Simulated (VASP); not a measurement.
# Si62P (a cell with a defect) in VASP: single point with LDA

Aim: the single point of Si62P (a cell with a defect) with LDA.

Program: VASP 6.6.1. These are calculated values, not measurements. Logs are shortened: lines on timing, memory, paths and dates and some standing lists are left out, and cuts for length are marked.

## Step 1: The cell of the first run

The cell holds a defect, 63 atoms: a = 10.860 Å, b = 10.860 Å, c = 10.860 Å, α = 90.00°, β = 90.00°, γ = 90.00°.

## Step 2: Single point, LDA, collinear spin, zero start

INCAR reads:

```
SYSTEM = Si62P
  PREC = Accurate
  ENCUT = 520
  EDIFF = 1E-6
  ISMEAR = 0
  SIGMA = 0.05
  LREAL = Auto
  LASPH = .TRUE.
  NELM = 150
  ALGO = Normal
  ISIF = 2
  LWAVE = .FALSE.
  LCHARG = .FALSE.
  ISPIN = 2
  MAGMOM = 0 0 0 0 0 0 0 0 0 0 0 0 0 0 0 0 0 0 0 0 0 0 0 0 0 0 0 0 0 0 0 0 0 0 0 0 0 0 0 0 0 0 0 0 0 0 0 0 0 0 0 0 0 0 0 0 0 0 0 0 0 0 0
  LORBIT = 11
  NELECT = 251.0
  NBANDS = 168
```

KPOINTS reads:

```
Automatic mesh
0
G
  1 1 1
  0 0 0
```

POSCAR reads:

```
Si62P
1.0
   10.8600000000      0.0000000000      0.0000000000
    0.0000000000     10.8600000000      0.0000000000
    0.0000000000      0.0000000000     10.8600000000
Si P
62 1
Direct
    0.4983271639     -0.0024379374     -0.0001194291
    0.6401279926      0.1204673112      0.1071838858
    0.8783941068      0.3782097606      0.1278049724
    0.7508462247     -0.0009320442      0.2485348987
    0.8741459484      0.1241080110      0.3754365562
   -0.0088463168      0.0084489871      0.0003674954
    0.1225415285      0.1266045120      0.1234493554
    0.2507722836      0.2500547882      0.0005458564
    0.3789408840      0.3731579190      0.1234080110
    0.5083191529      0.4922945672     -0.0018575506
    0.6254842541      0.6236118785      0.1241557090
    0.7489480663      0.7502372928     -0.0002480663
    0.8749004604      0.8751519337      0.1238254144
    0.2478285451     -0.0001932781      0.2502951197
    0.3793437385      0.1255772560      0.3695748619
    0.5109947514      0.2475005525      0.2391524862
    0.6259431860      0.3732984346      0.3726710866
    0.7509089319      0.5012661142      0.2509830571
    0.8754779006      0.6289198895      0.3790085635
    0.4990981584     -0.0015616022      0.4989591160
    0.6223216390      0.1254516575      0.6250072744
    0.7488815838      0.2493144567      0.5001453039
    0.8746976980      0.3728898711      0.6255815838
    0.7429512891      0.0164108656      0.7680556169
   -0.0018953959      0.4995084715     -0.0011074586
    0.1254370166      0.6238970534      0.1261330571
    0.2493253223      0.7501715470      0.0001946593
    0.3732469613      0.8743565378      0.1278182320
   -0.0021324125      0.2493519337      0.2497889503
    0.1254026703      0.3764681400      0.3743483425
    0.2524624309      0.4981751381      0.2484905157
    0.3745348066      0.6244684162      0.3749781768
    0.4998286372      0.7482925414      0.2496319521
    0.6239494475      0.8745388582      0.3747783610
   -0.0020581031      0.0013774401      0.5033168508
    0.1241341621      0.1261940147      0.6267870166
    0.2522467772      0.2504822284      0.4978622468
    0.3743565378      0.3775430018      0.6248204420
    0.5004892265      0.4986812155      0.4979595764
    0.6244998158      0.6233037753      0.6248872928
    0.7505328729      0.7560898711      0.5066270718
    0.8721967772      0.8872229282      0.6373828729
    0.2491163904      0.0003017495      0.7505213628
    0.3750892265      0.1243504604      0.8750467772
    0.4993729282      0.2498578269      0.7499027624
    0.6371314917      0.3610997238      0.8737748619
    0.7513467772      0.4974944751      0.7509453959
    0.8744927256      0.6257161142      0.8744710866
    0.0020848066      0.7502165746      0.2504195212
    0.1231227440      0.8760701657      0.3774895028
    0.0016974217      0.5003931860      0.5007626151
    0.1229925414      0.6274612339      0.6265471455
    0.2491679558      0.7497299263      0.4999953959
    0.3734939227      0.8745909761      0.6249629834
   -0.0014789134      0.2516214549      0.7522443831
    0.1235302947      0.3731465009      0.8766611418
    0.2482419890      0.5003570902      0.7496113260
    0.3769656538      0.6217917127      0.8754613260
    0.4989264273      0.7479080110      0.7477855433
    0.6214737569      0.8733003683      0.8753147330
   -0.0020219153      0.7537732044      0.7516982505
    0.1204815838      0.8804424494      0.8766092081
    0.7942500921      0.1712813996     -0.0682149171
```

Potentials or basis: VASP PAW LDA potentials, release 64 (Si, P).

Command:

```console
$ cat potpaw_LDA.64/Si/POTCAR potpaw_LDA.64/P/POTCAR > POTCAR
$ mpirun -np 1 vasp_gam > vasp.out
```

OUTCAR:

```text
SYSTEM = Si62P
   PREC = Accurate
   ENCUT = 520
   EDIFF = 1E-6
   ISMEAR = 0
   LREAL = Auto
   LASPH = .TRUE.
   NELM = 150
   ISIF = 2
   ISPIN = 2
   LORBIT = 11
   NELECT = 251.0

 ion  position               nearest neighbor table
   1  0.498  0.998  1.000-  60 2.33   2 2.35  44 2.35  28 2.36
   2  0.640  0.120  0.107-   1 2.35   4 2.35  16 2.43  63 2.60
   3  0.878  0.378  0.128-  25 2.32  29 2.32  18 2.34
   4  0.751  0.999  0.249-  13 2.34   5 2.35   2 2.35  34 2.37
   5  0.874  0.124  0.375-  35 2.35  29 2.35  22 2.35   4 2.35
   6  0.991  0.008  0.000-   7 2.34  13 2.34  62 2.39  63 2.87
   7  0.123  0.127  0.123-   6 2.34  29 2.34   8 2.35  14 2.38
   8  0.251  0.250  0.001-   9 2.35  56 2.35   7 2.35  44 2.35
   9  0.379  0.373  0.123-  10 2.34  16 2.34   8 2.35  31 2.36
[... 43 lines left out ...]
  53  0.249  0.750  0.500-  54 2.35  50 2.35  52 2.35  32 2.36
  54  0.373  0.875  0.625-  53 2.35  59 2.35  20 2.35  43 2.36
  55  0.999  0.252  0.752-  56 2.33  23 2.33  36 2.36
  56  0.124  0.373  0.877-  55 2.33  25 2.35   8 2.35  57 2.38
  57  0.248  0.500  0.750-  38 2.34  52 2.35  58 2.36  56 2.38
  58  0.377  0.622  0.875-  59 2.36  57 2.36  27 2.39  10 2.41
  59  0.499  0.748  0.748-  40 2.34  54 2.35  60 2.35  58 2.36
  60  0.621  0.873  0.875-   1 2.33  24 2.35  12 2.35  59 2.35
  61  0.998  0.754  0.752-  62 2.35  42 2.35  48 2.35  52 2.36
  62  0.120  0.880  0.877-  61 2.35  43 2.35   6 2.39  27 2.40
  63  0.794  0.171  0.932-  24 2.51   2 2.60  46 2.75   6 2.87

  LATTYP: Found a simple cubic cell.
 ALAT       =    10.8600000000

  Lattice vectors:

 A1 = (  10.8600000000,   0.0000000000,   0.0000000000)
 A2 = (   0.0000000000,  10.8600000000,   0.0000000000)
 A3 = (   0.0000000000,   0.0000000000,  10.8600000000)

Analysis of symmetry for initial positions (statically):
=====================================================================
 Subroutine PRICEL returns:
 Original cell was already a primitive cell.

 Routine SETGRP: Setting up the symmetry group for a
 simple cubic supercell.

 Subroutine GETGRP returns: Found  1 space group operations
 (whereof  1 operations were pure point group operations)
 out of a pool of 48 trial point group operations.

The static configuration has the point symmetry C_1 .

Analysis of symmetry for dynamics (positions and initial velocities):
=====================================================================
 Subroutine PRICEL returns:
 Original cell was already a primitive cell.

 Routine SETGRP: Setting up the symmetry group for a
 simple cubic supercell.

 Subroutine GETGRP returns: Found  1 space group operations
 (whereof  1 operations were pure point group operations)
 out of a pool of 48 trial point group operations.

The dynamic configuration has the point symmetry C_1 .

Analysis of structural, dynamic, and magnetic symmetry:
=====================================================================
[... 259 lines left out ...]
 val. band max:        5.7922743219   @ k =   0.0000   0.0000   0.0000
 cond. band min:       5.7922752839   @ k =   0.0000   0.0000   0.0000
 fundamental gap:      0.0000009620
 Fermi energy:         5.7922748025

 spin component 1

 k-point     1 :       0.0000    0.0000    0.0000
  band No.  band energies     occupation
      1      -6.2694      1.00000
      2      -5.4027      1.00000
      3      -5.2032      1.00000
      4      -5.1740      1.00000
      5      -5.1646      1.00000
      6      -5.1601      1.00000
[... 129 lines left out ...]
    136       6.6545      0.00000
    137       6.7835      0.00000
 Fermi energy:         5.7922748025

 spin component 2

 k-point     1 :       0.0000    0.0000    0.0000
  band No.  band energies     occupation
      1      -6.2694      1.00000
      2      -5.4027      1.00000
      3      -5.2032      1.00000
      4      -5.1740      1.00000
      5      -5.1646      1.00000
      6      -5.1601      1.00000
[... 129 lines left out ...]
    136       6.6545      0.00000
    137       6.7835      0.00000
 [bands above 137 left out]

------------------------ aborting loop because EDIFF is reached ----------------------------------------

  FORCE on cell =-STRESS in cart. coord.  units (eV):
  Direction    XX          YY          ZZ          XY          YZ          ZX
  --------------------------------------------------------------------------------------
  -------------------------------------------------------------------------------------
  Total      -36.0468790    -36.0090464    -36.1530587      3.0425942     -0.7845411      1.9694170
  in kB      -45.0908867    -45.0435620    -45.2237064      3.8059681     -0.9813791      2.4635353
  external PRESSURE =     -45.1193850 kB  Pullay stress =       0.0000000 kB

 VOLUME and BASIS-vectors are now :
 -----------------------------------------------------------------------------
  energy-cutoff  :      520.00
  volume of cell :     1280.82
      direct lattice vectors                 reciprocal lattice vectors
    10.860000000  0.000000000  0.000000000     0.092081031  0.000000000  0.000000000
     0.000000000 10.860000000  0.000000000     0.000000000  0.092081031  0.000000000
     0.000000000  0.000000000 10.860000000     0.000000000  0.000000000  0.092081031

 POSITION                                       TOTAL-FORCE (eV/Angst)
 -----------------------------------------------------------------------------------
      5.41183     10.83352     10.85870        -0.008585     -0.000582      0.008367
      6.95179      1.30827      1.16402         0.004950     -0.009299     -0.017314
      9.53936      4.10736      1.38796         0.016674      0.010651      0.007783
      8.15419     10.84988      2.69909        -0.006492      0.001207      0.002883
      9.49322      1.34781      4.07724        -0.006637      0.004132      0.007393
     10.76393      0.09176      0.00399        -0.011522      0.007457     -0.005766
[... 55 lines left out ...]
      1.30843      9.56161      9.51998         0.006226     -0.002988     -0.014691
      8.62556      1.86012     10.11919        -0.013873      0.008678      0.029644
 -----------------------------------------------------------------------------------
    total drift:                               -0.014474     -0.004750     -0.001864

  FREE ENERGIE OF THE ION-ELECTRON SYSTEM (eV)
  ---------------------------------------------------
  free  energy   TOTEN  =      -376.8874647828 eV

  energy  without entropy=     -376.8592553017  energy(sigma->0) =     -376.87336004

 total charge

# of ion       s       p       d       tot
------------------------------------------
    1        0.750   0.953   0.000   1.703
    2        0.763   0.862   0.000   1.626
    3        0.779   0.873   0.000   1.652
    4        0.748   0.952   0.000   1.700
    5        0.745   0.958   0.000   1.703
    6        0.774   0.856   0.000   1.630
[... 55 lines left out ...]
   62        0.748   0.935   0.000   1.683
   63        1.141   1.219   0.000   2.359
--------------------------------------------------
tot         47.665  59.392   0.000 107.057

 magnetization (x)

# of ion       s       p       d       tot
------------------------------------------
    1        0.000   0.000   0.000   0.000
    2        0.000   0.000   0.000   0.000
    3       -0.000   0.000   0.000   0.000
    4        0.000   0.000   0.000   0.000
    5        0.000  -0.000   0.000  -0.000
    6        0.000   0.000   0.000   0.000
[... 55 lines left out ...]
   62        0.000   0.000   0.000   0.000
   63        0.000   0.000   0.000   0.000
--------------------------------------------------
tot          0.000   0.000   0.000   0.000
```

Wall time 16 min (1 thread of AMD EPYC 7R13, shared host); peak memory 0.92 GiB.

What came out:

* Free energy: -376.8875 eV
* Largest force: 0.034 eV/Å
* Net moment: 0.00 μB per cell
* Valence electrons inside the program's atomic spheres: Si 1.70, 1.63, 1.65, 1.68, 1.69, 1.67, 1.62, 1.64, 1.71 (each value once); P 2.36

Forces on the atoms (eV/Å):
```
Si  -0.009 -0.001  0.008
Si   0.005 -0.009 -0.017
Si   0.017  0.011  0.008
Si  -0.006  0.001  0.003
Si  -0.007  0.004  0.007
Si  -0.012  0.007 -0.006
Si  -0.006 -0.003 -0.006
Si   0.009 -0.004 -0.004
Si   0.006  0.000  0.000
Si   0.001  0.000  0.011
Si  -0.001 -0.004  0.001
Si   0.005 -0.004 -0.004
Si   0.009  0.003 -0.015
Si   0.006  0.005 -0.005
Si   0.001 -0.008 -0.008
Si   0.007  0.008 -0.009
Si   0.000 -0.002 -0.006
Si  -0.014  0.019  0.019
Si   0.005  0.012  0.011
Si   0.004  0.005 -0.011
Si  -0.003 -0.007 -0.006
Si   0.006 -0.003 -0.005
Si   0.008 -0.011  0.003
Si  -0.016 -0.011 -0.001
Si  -0.002  0.001  0.004
Si  -0.003  0.008  0.000
Si  -0.001  0.000  0.008
Si  -0.012  0.005 -0.001
Si  -0.005  0.005  0.000
Si  -0.004  0.002  0.009
Si   0.005 -0.003 -0.002
Si  -0.004  0.007  0.007
Si  -0.001  0.000  0.001
Si   0.002  0.003  0.006
Si  -0.003  0.001  0.010
Si   0.017 -0.011 -0.015
Si   0.012  0.009 -0.009
Si  -0.007 -0.001  0.008
Si   0.001 -0.003 -0.003
Si   0.007  0.000  0.005
Si  -0.010  0.003  0.005
Si   0.010  0.005  0.005
Si  -0.002 -0.003 -0.003
Si  -0.007  0.006  0.004
Si  -0.003  0.007  0.012
Si   0.008 -0.014  0.002
Si  -0.003 -0.007  0.007
Si  -0.006  0.008  0.003
Si  -0.002 -0.006 -0.007
Si  -0.003  0.002  0.001
Si  -0.002 -0.007 -0.008
Si  -0.002  0.001  0.001
Si   0.002 -0.008 -0.006
Si  -0.005 -0.003 -0.002
Si   0.011  0.007 -0.007
Si  -0.002 -0.004 -0.003
Si   0.010 -0.005  0.003
Si  -0.002 -0.001 -0.005
Si   0.003 -0.016 -0.001
Si  -0.004 -0.013 -0.008
Si  -0.002  0.009  0.001
Si   0.006 -0.003 -0.015
P   -0.014  0.009  0.030
```

Caveat: the k points lie up to 0.58 Å⁻¹ apart; the cell carries a net charge on a neutralising background, which shifts energy and pressure; the cell is charged against a uniform background, so pressure and absolute levels hang on convention; no moment was typed at the start, so none could form.
